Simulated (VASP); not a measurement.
# BaLiMnF (P4/nmm) in VASP: further runs, part 2 of 2

VASP 6.6.1.

## 3. Single point, PBE

INCAR

```
SYSTEM = BaLiMnF
PREC = Accurate
ENCUT = 750
EDIFF = 1E-6
ISMEAR = -5
SIGMA = 0.1
LREAL = .False.
LASPH = .True.
NELM = 120
ALGO = Normal
ISIF = 2
LWAVE = .False.
LCHARG = .True.
GGA = PE
LELF = .True.
LVHAR = .True.
NBANDS = 43
GGA_COMPAT = .False.
```

KPOINTS

```
regular mesh
0
Gamma
  4 4 2
  0 0 0
```

POSCAR

```
BaLiMnF
1.0
    4.1049053830      0.0000000000      0.0000000000
    0.0000000000      4.1049053830      0.0000000000
    0.0000000000      0.0000000000      9.5355845735
Ba Mn Li F
2 2 2 2
Direct
    0.2500000000      0.2500000000      0.3264253401
    0.7500000000      0.7500000000      0.6735746599
    0.2500000000      0.7500000000      0.0000000000
    0.7500000000      0.2500000000      0.0000000000
    0.7500000000      0.7500000000      0.1442862533
    0.2500000000      0.2500000000      0.8557137467
    0.2500000000      0.7500000000      0.5000000000
    0.7500000000      0.2500000000      0.5000000000
```

Potentials or basis: VASP PAW PBE potentials, release 64 (Ba_sv, Mn_pv, Li_sv, F).

The run is started by

```sh
cat potpaw_PBE.64/Ba_sv/POTCAR potpaw_PBE.64/Mn_pv/POTCAR potpaw_PBE.64/Li_sv/POTCAR potpaw_PBE.64/F/POTCAR > POTCAR
mpirun -np 1 vasp_std > vasp.out
```

OUTCAR:

```text
SYSTEM = BaLiMnF
   PREC = Accurate
   ENCUT = 750
   EDIFF = 1E-6
   ISMEAR = -5
   LREAL = .False.
   LASPH = .True.
   NELM = 120
   ISIF = 2
   GGA = PE

 ion  position               nearest neighbor table
   1  0.250  0.250  0.326-   7 2.64   8 2.64   7 2.64   8 2.64   5 3.38   5 3.38   5 3.38   5 3.38
                             4 3.73   3 3.73   4 3.73   3 3.73   2 4.40   2 4.40   2 4.40   2 4.40
   2  0.750  0.750  0.674-   7 2.64   8 2.64   8 2.64   7 2.64   6 3.38   6 3.38   6 3.38   6 3.38
                             3 3.73   4 3.73   4 3.73   3 3.73   1 4.40   1 4.40   1 4.40   1 4.40
   3  0.250  0.750  0.000-   5 2.47   6 2.47   6 2.47   5 2.47   4 2.90   4 2.90   4 2.90   4 2.90
                             2 3.73   1 3.73   2 3.73   1 3.73
   4  0.750  0.250  0.000-   5 2.47   6 2.47   5 2.47   6 2.47   3 2.90   3 2.90   3 2.90   3 2.90
                             1 3.73   2 3.73   2 3.73   1 3.73
   5  0.750  0.750  0.144-   3 2.47   4 2.47   4 2.47   3 2.47   1 3.38   1 3.38   1 3.38   1 3.38

   6  0.250  0.250  0.856-   3 2.47   4 2.47   3 2.47   4 2.47   2 3.38   2 3.38   2 3.38   2 3.38

   7  0.250  0.750  0.500-   1 2.64   2 2.64   1 2.64   2 2.64
   8  0.750  0.250  0.500-   1 2.64   2 2.64   2 2.64   1 2.64

  LATTYP: Found a simple tetragonal cell.
 ALAT       =     4.1049053830
 C/A-ratio  =     2.3229730490

  Lattice vectors:

 A1 = (   4.1049053830,   0.0000000000,   0.0000000000)
 A2 = (   0.0000000000,   4.1049053830,   0.0000000000)
 A3 = (   0.0000000000,   0.0000000000,   9.5355845735)

Analysis of symmetry for initial positions (statically):
=====================================================================
 Subroutine PRICEL returns:
 Original cell was already a primitive cell.

 Routine SETGRP: Setting up the symmetry group for a
 simple tetragonal supercell.

 Subroutine GETGRP returns: Found 16 space group operations
 (whereof  4 operations were pure point group operations)
 out of a pool of 16 trial point group operations.

The static configuration has the point symmetry C_2h.
 The point group associated with its full space group is D_4h.

Analysis of symmetry for dynamics (positions and initial velocities):
=====================================================================
 Subroutine PRICEL returns:
 Original cell was already a primitive cell.

 Routine SETGRP: Setting up the symmetry group for a
 simple tetragonal supercell.

 Subroutine GETGRP returns: Found 16 space group operations
 (whereof  4 operations were pure point group operations)
 out of a pool of 16 trial point group operations.

The dynamic configuration has the point symmetry C_2h.
 The point group associated with its full space group is D_4h.

 Subroutine INISYM returns: Found 16 space group operations
 (whereof  4 operations are pure point group operations),
 and found     1 'primitive' translations

----------------------------------------------------------------------------------------

                                     Primitive cell

  volume of cell :     160.6770

  direct lattice vectors                    reciprocal lattice vectors
     4.104905383  0.000000000  0.000000000     0.243610974  0.000000000  0.000000000
     0.000000000  4.104905383  0.000000000     0.000000000  0.243610974  0.000000000
     0.000000000  0.000000000  9.535584573     0.000000000  0.000000000  0.104870340
[... 66 lines left out ...]
  0.500000  0.500000  0.500000      1.000000
   k-points           NKPTS =     12   k-points in BZ     NKDIM =     12   number of bands    NBANDS=     43
   number of dos      NEDOS =    301   number of ions     NIONS =      8
   total plane-waves  NPLWV = 144000
   dimension x,y,z NGX =    40 NGY =   40 NGZ =   90
   dimension x,y,z NGXF=    80 NGYF=   80 NGZF=  180
   ions per type =               2   2   2   2
   NGX,Y,Z   is equivalent  to a cutoff of  16.20, 16.20, 15.69 a.u.
   NGXF,Y,Z  is equivalent  to a cutoff of  32.40, 32.40, 31.38 a.u.
 SYSTEM =  BaLiMnF
   PREC   = accura    normal or accurate (medium, high low for compatibility)
   ISTART =      0    job   : 0-new  1-cont  2-samecut
   ICHARG =      2    charge: 1-file 2-atom 10-const
   ISPIN  =      1    spin polarized calculation?
   LNONCOLLINEAR =      F non collinear calculations
   LSORBIT =      F    spin-orbit coupling
   LASPH  =      T    aspherical Exc in radial PAW
   ENCUT  =  750.0 eV  55.12 Ry    7.42 a.u.   9.17  9.17 21.29*2*pi/ulx,y,z
   NELM   =    120;   NELMIN=  2; NELMDL= -5     # of ELM steps
   EDIFF  = 0.1E-05   stopping-criterion for ELM
   LREAL  =      F    real-space projection
   EDIFFG = 0.1E-04   stopping-criterion for IOM
   NSW    =      0    number of steps for IOM
   IBRION =     -1    ionic relax: 0-MD 1-quasi-New 2-CG
   NFREE  =      0    steps in history (QN), initial steepest desc. (CG)
   ISIF   =      2    stress and relaxation
   ISYM   =      2    0-nonsym 1-usesym 2-fastsym
   POTIM  = 0.5000    time-step for ionic-motion
   TEBEG  =    0.0;   TEEND  =   0.0 temperature during run
   PSTRESS=    0.0 pullay stress
   NELECT =      66.0000    total number of electrons
   NUPDOWN=      -1.0000    fix difference up-down
   EMIN   =  10.00;   EMAX   =-10.00  energy-range for DOS
   EFERMI =   0.00;   METHOD = LEGACY
   ISMEAR =    -5;   SIGMA  =   0.10  broadening in eV -4-tet -1-fermi 0-gaus
   EFERMI_NEDOS =   21; number of points for ismear=-14 and -15
   IALGO  =     38    algorithm
   IMIX   =      4    mixing-type and parameters
     AMIX     =   0.40;   BMIX     =  1.00
     AMIX_MAG =   1.60;   BMIX_MAG =  1.00
  volume/ion in A,a.u.               =      20.08       135.54
  Fermi-wavevector in a.u.,A,eV,Ry     =   1.216947  2.299696 20.149678  1.480960
  Thomas-Fermi vector in A             =   2.352284
   LORBIT       =      0    0 simple, 1 ext, 2 COOP (PROOUT), +10 PAW based schemes
   GGA     = PE    functional components
   LHFCALC =     F    Hartree Fock is set to
   AEXX    =    0.0000 exact exchange contribution
   IVDW    =     0    specifies the selected vdW correction
   LEPSILON=     F    determine dielectric tensor
   LRPA    =     F    only Hartree local field effects (RPA)
 non-spin polarized calculation
 Fermi weights with tetrahedron method with Bloechl corrections
  energy-cutoff  :      750.00
  volume of cell :      160.68
 maximum number of plane-waves:      7514
 NGX is ok and might be reduce to    40
   NGX = 19   NGY = 19   NGZ = 43

 number of electron      65.9999993 magnetization

 Free energy of the ion-electron system (eV)
  ---------------------------------------------------
  ext. energy  EPLUGINS =         0.00000000
  ---------------------------------------------------
  free energy    TOTEN  =       -34.81210272 eV

  energy without entropy =      -34.81210272  energy(sigma->0) =      -34.81210272

 E-fermi :   3.4639     XC(G=0):  -9.2824

 val. band max:        3.4530751064   @ k =   0.5000   0.2500   0.0000
 cond. band min:       3.4530751064   @ k =   0.5000   0.2500   0.0000
 fundamental gap:      0.0000000000
 Fermi energy:         3.4639146608

 k-point     1 :       0.0000    0.0000    0.0000
  band No.  band energies     occupation
      1     -44.1383      2.00000
      2     -44.1383      2.00000
      3     -44.0671      2.00000
      4     -44.0671      2.00000
      5     -43.8947      2.00000
      6     -43.8764      2.00000
[... 541 lines left out ...]
     42       5.3833      0.00000
     43       9.0198      0.00000

------------------------ aborting loop because EDIFF is reached ----------------------------------------

  FORCE on cell =-STRESS in cart. coord.  units (eV):
  Direction    XX          YY          ZZ          XY          YZ          ZX
  --------------------------------------------------------------------------------------
  -------------------------------------------------------------------------------------
  Total        0.4768935      0.4768935      0.6727108     -0.0000000      0.0000000     -0.0000000
  in kB        4.7553043      4.7553043      6.7078809     -0.0000000      0.0000000     -0.0000000
  external PRESSURE =       5.4061632 kB  Pullay stress =       0.0000000 kB

 VOLUME and BASIS-vectors are now :
 -----------------------------------------------------------------------------
  energy-cutoff  :      750.00
  volume of cell :      160.68
      direct lattice vectors                 reciprocal lattice vectors
     4.104905383  0.000000000  0.000000000     0.243610974  0.000000000  0.000000000
     0.000000000  4.104905383  0.000000000     0.000000000  0.243610974  0.000000000
     0.000000000  0.000000000  9.535584573     0.000000000  0.000000000  0.104870340

 POSITION                                       TOTAL-FORCE (eV/Angst)
 -----------------------------------------------------------------------------------
      1.02623      1.02623      3.11266         0.000000     -0.000000     -0.138354
      3.07868      3.07868      6.42293         0.000000     -0.000000      0.138354
      1.02623      3.07868      0.00000        -0.000000      0.000000      0.000000
      3.07868      1.02623      0.00000         0.000000     -0.000000      0.000000
      3.07868      3.07868      1.37585         0.000000     -0.000000     -0.010732
      1.02623      1.02623      8.15973        -0.000000     -0.000000      0.010732
      1.02623      3.07868      4.76779        -0.000000      0.000000      0.000000
      3.07868      1.02623      4.76779         0.000000     -0.000000      0.000000
 -----------------------------------------------------------------------------------
    total drift:                               -0.000000      0.000000      0.000000

  FREE ENERGIE OF THE ION-ELECTRON SYSTEM (eV)
  ---------------------------------------------------
  free  energy   TOTEN  =       -34.8121027240 eV

  energy  without entropy=      -34.8121027240  energy(sigma->0) =      -34.81210272
```

Run time: 6.9 min. Hardware: 1 thread of Intel Xeon 8259CL, shared host; peak memory 0.46 GiB.

What came out:

```yaml
Free_energy: -34.8121 eV
Pressure: 0.5 GPa
Largest_force: 0.138 eV/Å
Band_gap_on_the_k_mesh: zero (bands 33 and 34 overlap by 0.57 eV)
```

Forces on the atoms (eV/Å):
```
Ba   0.000  0.000 -0.138
Ba   0.000  0.000  0.138
Mn   0.000  0.000  0.000
Mn   0.000  0.000  0.000
Li   0.000  0.000 -0.011
Li   0.000  0.000  0.011
F    0.000  0.000  0.000
F    0.000  0.000  0.000
```

Stress tensor (GPa, compression positive):
```
0.48 0.00 0.00
0.00 0.48 0.00
0.00 0.00 0.67
```

Levels at points of the mesh, in eV from the Fermi level:
```tsv
k point	band 29	band 30	band 31	band 32	band 33	band 34	band 35	band 36	band 37	band 38
(0.00, 0.00, 0.00)	-0.89	-0.88	-0.88	-0.13	0.32	0.32	0.48	0.66	1.16	1.32
(0.50, 0.00, 0.00)	-0.63	-0.63	-0.62	-0.62	-0.25	-0.25	0.02	0.02	0.95	0.95
(0.50, 0.50, 0.00)	-0.54	-0.54	-0.13	-0.13	-0.08	-0.08	0.50	0.50	0.58	0.58
(0.00, 0.00, 0.50)	-1.14	-0.88	-0.88	-0.04	0.32	0.32	0.66	0.67	1.16	1.46
(0.50, 0.00, 0.50)	-0.67	-0.67	-0.62	-0.62	-0.25	-0.25	0.02	0.02	1.04	1.04
(0.50, 0.50, 0.50)	-0.52	-0.52	-0.16	-0.16	-0.08	-0.08	0.50	0.50	0.58	0.58
```

Caveat: the k points lie up to 0.38 Å⁻¹ apart, too coarse for converged energies and pressures of a metal; spin-orbit coupling is left out, which moves the levels of the heavy elements; the run has no spin polarisation; tetrahedron occupations give inexact forces and stress in metals. With open d or f shells a metallic result of PBE can be an artefact of self-interaction; +U or a hybrid may open a gap.
